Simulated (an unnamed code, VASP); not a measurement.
# One calculation of Sc3Cu2, two programs

```
Sc Cu
1.0
     1.67484    0.96697   10.47919
    -1.67484    0.96697   10.47919
     0.00000   -1.93394   10.47919
Sc Cu
3 2
Direct
  0.21047 0.21047 0.21047
  0.78953 0.78953 0.78953
  0.00000 0.00000 0.00000
  0.60503 0.60503 0.60503
  0.39497 0.39497 0.39497
```

Change from the starting cell: species swapped into the In2Te3 type (R-3m, No. 166).

Alike in both runs: functional PBE; k mesh 6 × 6 × 6; occupations gaussian, width 0.1 eV; no spin polarisation.

The unnamed code relaxed the structure, and its values are those at the end. VASP's run is a single point on that final structure, the one shown.

|  | VASP | unnamed code |
| --- | --- | --- |
| version | VASP 6.6.1 | unnamed code |
| potentials or method | VASP PAW PBE potentials, release 64 (Sc_sv, Cu) | scalar-relativistic, plane waves, PAW |
| plane-wave cutoff (eV) | 520 | 420 |
| valence electrons in the cell | 55 | 71 |

```csv
,VASP,unnamed code,unnamed code less VASP
gap on the k mesh at the Fermi level (eV),none,none,-
pressure (GPa),0.1,-0.1,-0.19
rms of the force components (eV/Å),0.008,0.009,+0.0010
```

A gap of «none» marks a metal or a gap that the smearing closes. With one functional, cell and mesh, what is left measures potentials, basis and numerics. VASP's potentials hold 55 valence electrons a cell and the unnamed code's 71, so a difference there can come from the potentials and not from the codes.

The k mesh is coarse, so the values compare programs but aren't converged.

How long it took:

- unnamed code: 111 s of wall time on 1 thread of an Intel Xeon at 2.7 GHz, started by `dft run input.yaml --threads 1 --pin off --max-ram 2560MiB --backend cpu --events-out ev --progress --plain --runs-dir out`.

Each run was timed once on a shared host, so it is rough. The unnamed code's time covers its whole relaxation, of 13 steps. The unnamed code was a development build. These times show the scale of the cost.
